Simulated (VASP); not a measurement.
## HfRu3: single point with PBEsol+D3(BJ)

HfRu3:

```xyz
4
Lattice="3.8693 0.0000 0.0000 0.0000 3.8693 0.0000 0.0000 0.0000 3.8693" Properties=species:S:1:pos:R:3 pbc="T T T"
Hf    0.0000    0.0000    0.0000
Ru    0.0000    1.9346    1.9346
Ru    1.9346    0.0000    1.9346
Ru    1.9346    1.9346    0.0000
```

* Program: VASP 6.6.1
* Task: single point
* Functional: PBEsol
* Dispersion: D3(BJ)
* Potentials or basis: VASP PAW PBE potentials, release 64 (Hf_pv, Ru_pv)
* Cutoff: 520 eV
* k mesh: 7 × 7 × 7
* Occupations: fermi-dirac, width 0.05 eV
* Spin: no spin polarisation

The pressure is -0.8 GPa and the band gap on the k mesh is zero (bands 26 and 27 overlap by 2.94 eV). The dispersion energy per atom is -0.613 eV.

Levels at points of the mesh, in eV from the Fermi level:
```
           k point  band 23  band 24  band 25  band 26  band 27  band 28  band 29  band 30
(0.00, 0.00, 0.00)     0.74     0.74     1.99     2.52     2.52     2.52     4.24     4.24
```

It took 29 s on 1 thread of Intel Xeon 8481C, with other jobs on the host, peak memory 0.2 GiB.

Caveat: the PAW data sets were made with another functional, which shifts forces and pressure a little; spin-orbit coupling is left out, which moves the levels of the heavy elements.
